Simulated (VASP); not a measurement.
Write the native input for VASP 6.6.1 that does the following.

```yaml
Task: single point
Functional: BLYP
Potentials_or_basis: VASP PAW PBE potentials, release 64 (Mn_pv)
Cutoff: 520 eV
k_mesh: 10 × 10 × 14
Occupations: fermi-dirac, width 0.1 eV
Spin: no spin polarisation
Dipole_correction: no
Further_INCAR_settings: ALGO = Normal; EDIFF = 1e-06; NBANDS = 26
```

The structure of Mn lies in POSCAR:

```
Mn
1.0
    3.9991594524      0.0000000000      0.0000000000
   -1.9995797262      3.4633736796      0.0000000000
    0.0000000000      0.0000000000      2.5216525173
Mn
3
Direct
    1.0000000000      0.0000000000      0.0000000000
    0.3333333333      0.6666666667      0.5000000000
    0.6666666667      0.3333333333      0.5000000000
```

This isn't the form of Mn at room conditions, which is a 58-atom cubic cell.

One way to write it, as run:

INCAR

```
PREC = Accurate ; ENCUT = 520
EDIFF = 1E-6 ; ISMEAR = -1
SIGMA = 0.1 ; LREAL = False
LASPH = True ; NELM = 80
ALGO = Normal ; ISIF = 2
LWAVE = False ; LCHARG = False
GGA = B5 ; ALDAX = 1.0
AGGAX = 1.0 ; AGGAC = 1.0
ALDAC = 0.0 ; NBANDS = 26
```

KPOINTS

```
regular mesh
0
Gamma
  10 10 14
```

Potentials or basis: VASP PAW PBE potentials, release 64 (Mn_pv).

Run with:

```console
$ cat potpaw_PBE.64/Mn_pv/POTCAR > POTCAR
$ mpirun -np 1 vasp_std > vasp.out
```

Results of the run:

```
Pressure               : -8.6 GPa
Band gap on the k mesh : zero (an odd number of electrons rules out a gap without spin polarisation)
```

Caveat: the cell stands under tension; the PAW data sets were made with another functional, which shifts forces and pressure a little; the run has no spin polarisation.

It took 58 s on 1 thread of Intel(R) Xeon(R) 6975P-C (Granite Rapids), on a shared host, peak memory 0.19 GiB.
